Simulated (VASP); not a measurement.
# Si: single point with LDA

System: Si, a slab with vacuum.

```xyz
6
Lattice="3.8020 0.0000 0.0000 -1.9010 3.2926 0.0000 0.0000 0.0000 22.4526" Properties=species:S:1:pos:R:3 pbc="T T T"
Si    1.9010    1.0975    4.0000
Si    0.0000    2.1951    4.7928
Si    0.0000    2.1951    7.1446
Si    1.9010    1.0975    7.9050
Si    1.9010    1.0975   10.2850
Si    0.0000    2.1951   10.9526
```

```json
{
 "Program": "VASP 6.6.1",
 "Task": "single point",
 "Functional": "LDA",
 "Potentials or basis": "VASP PAW LDA potentials, release 64 (Si)",
 "Cutoff": "400 eV",
 "k mesh": "9 × 9 × 1",
 "Occupations": "gaussian, width 0.05 eV",
 "Spin": "no spin polarisation"
}
```

* Largest force: 0.618 eV/Å
* Band gap on the k mesh: zero (bands 12 and 13 overlap by 0.09 eV)

Forces on the atoms (eV/Å):
```
Si   0.000  0.000  0.535
Si   0.000  0.000 -0.618
Si   0.000  0.000  0.100
Si   0.000  0.000 -0.018
Si   0.000  0.000  0.013
Si   0.000  0.000 -0.012
```

Levels at points of the mesh, in eV from the Fermi level:
```csv
k point,band 10,band 11,band 12,band 13,band 14,band 15
"(0.00, 0.00, 0.00)",-0.65,0.00,0.00,0.77,1.43,2.53
```

It took 4.1 min on 1 thread of Intel(R) Xeon(R) Processor (Emerald Rapids) (shared host), peak memory 0.26 GiB.
